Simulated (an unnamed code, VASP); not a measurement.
Two plane-wave programs on GaN

```
Ga N
1.0
     3.18315    0.00000    0.00000
    -1.59157    2.75669    0.00000
     0.00000    0.00000    5.18363
Ga N
2 2
Direct
  0.33333 0.66667 0.99911
  0.66667 0.33333 0.49911
  0.33333 0.66667 0.37589
  0.66667 0.33333 0.87589
```

Alike in both runs: task single point; functional r2SCAN; k mesh 12 × 12 × 6; no spin polarisation.

```csv
,VASP,unnamed code
version,VASP 6.6.1,unnamed code
potentials or method,"VASP PAW PBE potentials, release 64 (Ga_d, N)","plane waves, PAW"
plane-wave cutoff (eV),520,500
occupations,"gaussian, width 0.01 eV",fixed
valence electrons in the cell,36,36
```

The unnamed code gave:

| Property | Result |
| --- | --- |
| gap on the k mesh at the Fermi level (eV) | 2.35 |
| pressure (GPa) | 0.0 |
| traceless stress, the component that is largest in VASP (GPa) | 0.01 |

Problem. Which values does VASP return?

Solution. gap on the k mesh at the Fermi level (eV): 2.34; pressure (GPa): 1.1; traceless stress, the component that is largest in VASP (GPa): -0.08.

VASP's potentials were made for PBE, not for r2SCAN.

Run times:

- unnamed code: 6.1 s of wall time on 4 threads of an Arm Neoverse V1, started by `dft run input.yaml --threads 4 --pin off --max-ram 5529MiB --backend cpu --events-out ev --progress --plain --runs-dir out`.

Each run was timed once on a host shared with other jobs, which can slow it. A run may also have computed things that aren't shown. The unnamed code was a development build.
